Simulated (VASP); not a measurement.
Write the native input for VASP 6.6.1 that does the following.

| Item | Value |
| --- | --- |
| Task | single point |
| Functional | LDA |
| Potentials or basis | VASP PAW LDA potentials, release 64 (Re_sv_GW) |
| Cutoff | 560 eV |
| k mesh | 21 × 21 × 12 |
| Occupations | fermi-dirac, width 0.05 eV |
| Spin | no spin polarisation |
| Dipole correction | no |
| Further INCAR settings | ALGO = Normal; EDIFF = 1e-06; NBANDS = 22 |

The structure of Re lies in POSCAR:

```
Re
1.0
    2.7378445059      0.0000000000      0.0000000000
   -1.3689222529      2.3710428937      0.0000000000
    0.0000000000      0.0000000000      4.4151473500
Re
2
Direct
    0.3333333333      0.6666666667      0.2500000000
    0.6666666667      0.3333333333      0.7500000000
```

The input as run:

INCAR

```
PREC = Accurate ; ENCUT = 560
EDIFF = 1E-6 ; ISMEAR = -1
SIGMA = 0.05 ; LREAL = False
LASPH = True ; NELM = 120
ALGO = Normal ; ISIF = 2
LWAVE = False ; LCHARG = False
NBANDS = 22 ; GGA_COMPAT = False
```

KPOINTS

```
Automatic mesh
0
Gamma
  21 21 12
```

Potentials or basis: VASP PAW LDA potentials, release 64 (Re_sv_GW).

The run is started by

```bash
$ cat potpaw_LDA.64/Re_sv_GW/POTCAR > POTCAR
$ mpirun -np 1 vasp_std > vasp.out
```

Results of the run:

```json
{
  "Pressure": "0.0 GPa",
  "Band gap on the k mesh": "zero (bands 15 and 16 overlap by 3.55 eV)"
}
```

Caveat: spin-orbit coupling is left out, which moves the levels of the heavy elements.

Wall time 3.3 min on 1 thread of Intel(R) Xeon(R) Platinum 8259CL CPU @ 2.50GHz (Skylake/Cascade Lake), on a shared host, peak memory 0.31 GiB.
